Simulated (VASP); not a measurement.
Write the native input for VASP 6.6.1 that does the following.

| Property | Result |
| --- | --- |
| Task | single point |
| Functional | PBE |
| Potentials or basis | VASP PAW PBE potentials, release 64 (Mg, Se) |
| Cutoff | 600 eV |
| k mesh | 5 × 5 × 5 |
| Occupations | gaussian, width 0.15 eV |
| Spin | no spin polarisation |
| Dipole correction | no |
| Further INCAR settings | ALGO = Normal; EDIFF = 1e-06; NBANDS = 11 |

The structure of MgSe lies in POSCAR:

```
MgSe
1.0
    0.0000000000      2.7599090905      2.7599439895
    2.7373640476      0.0000000000      2.7599439895
    2.7373640476      2.7599090905      0.0000000000
Mg Se
1 1
Direct
    0.0000000000      0.0000000000      0.0000000000
    0.5000000000      0.5000000000      0.5000000000
```

The input as run:

INCAR

```
  PREC = Accurate
  ENCUT = 600
  EDIFF = 1E-6
  ISMEAR = 0
  SIGMA = 0.15
  LREAL = F
  LASPH = T
  NELM = 120
  ALGO = Normal
  ISIF = 2
  LWAVE = F
  LCHARG = T
  GGA = PE
  LELF = T
  LVHAR = T
  NBANDS = 11
  GGA_COMPAT = F
```

KPOINTS

```
regular mesh
0
Gamma
  5 5 5
```

Potentials or basis: VASP PAW PBE potentials, release 64 (Mg, Se).

The run is started by

```console
$ cat potpaw_PBE.64/Mg/POTCAR potpaw_PBE.64/Se/POTCAR > POTCAR
$ mpirun -np 1 vasp_std > vasp.out
```

It gave:

* Pressure: 0.1 GPa
* Band gap on the k mesh: 2.12 eV, indirect (least direct gap 2.38 eV)

It took 14 s on 1 thread of Intel(R) Xeon(R) 6975P-C (Granite Rapids) (shared host), peak memory 0.17 GiB.
